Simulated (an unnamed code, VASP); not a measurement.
Two plane-wave programs on KF

POSCAR

```
KF
1.0
    0.0708899445      2.9354014298      2.9354014298
    2.9354014298      0.0708899445      2.9354014298
    3.0062913743      3.0062913743      0.0000000000
K F
1 1
Direct
    0.0053818561      0.0053818561     -0.0053818561
    0.2446181439      0.2446181439      0.2553818561
```

File INCAR.step1:

```
ALGO = Normal ; EDIFF = 1E-5
ENCUT = 520 ; GGA = PE
ISIF = 2 ; ISMEAR = 0
KPAR = 2 ; LASPH = T
LREAL = F ; LWAVE = T
NBANDS = 15 ; NELM = 80
PREC = Accurate ; SIGMA = 0.01
```

File INCAR.step2:

```
ALGO = Normal ; EDIFF = 1E-6
ENCUT = 520 ; GGA = PE
HFSCREEN = 0.2079 ; ISIF = 2
ISMEAR = 0 ; ISTART = 1
KPAR = 2 ; LASPH = T
LCHARG = T ; LHFCALC = T
LREAL = F ; LVHAR = T
LWAVE = F ; NBANDS = 15
NELM = 80 ; PREC = Accurate
PRECFOCK = Normal ; SIGMA = 0.01
```

Contents of KPOINTS:

```
k-points
0
Gamma
  6 6 6
```

Input for the unnamed code:

```yaml
crystal:
  lattice:
    - [0.0708899445, 2.9354014298, 2.9354014298]
    - [2.9354014298, 0.0708899445, 2.9354014298]
    - [3.0062913743, 3.0062913743, 0.0]
  atoms:
    - { symbol: K, position: [0.0053818561, 0.0053818561, -0.0053818561] }
    - { symbol: F, position: [0.2446181439, 0.2446181439, 0.2553818561] }
kpoints:
  mp_grid: { grid: [6, 6, 6] }
  band_path:
    path:
      - [0.0, 0.0, 0.0]
      - [-0.5, -0.5, 0.0]
      - [-0.375, -0.375, 0.25]
      - [-0.375, 0.0, 0.375]
      - [0.0, 0.0, 0.5]
      - [-0.5, -0.25, 0.25]
    npoints: 1
hamiltonian:
  xc: hse06
scf:
  occupations: { method: fixed }
  n_extra_bands: 4
output:
  forces: true
  stress: true
  eigenvalues: true
```

Change from the starting cell: shear_xy strain +4.8%.

Alike in both runs: task single point; functional HSE06; k mesh 6 × 6 × 6; no spin polarisation.

```csv
,VASP,unnamed code
version,VASP 6.6.1,unnamed code
potentials or method,"VASP PAW PBE potentials, release 64 (K_sv, F)","plane waves, PAW"
plane-wave cutoff (eV),520,420
occupations,"gaussian, width 0.01 eV",fixed
valence electrons in the cell,16,16
```

The unnamed code gave:

- gap on the k mesh at the Fermi level (eV): 7.03
- pressure (GPa): 0.4
- traceless stress, the component that is largest in VASP (GPa): -0.33

Task: What did VASP give for the same quantities?

Result: gap on the k mesh at the Fermi level (eV): 7.01; pressure (GPa): 0.5; traceless stress, the component that is largest in VASP (GPa): -0.33.

The unnamed code's warnings: stress exchange threshold loose, stress scf threshold loose.
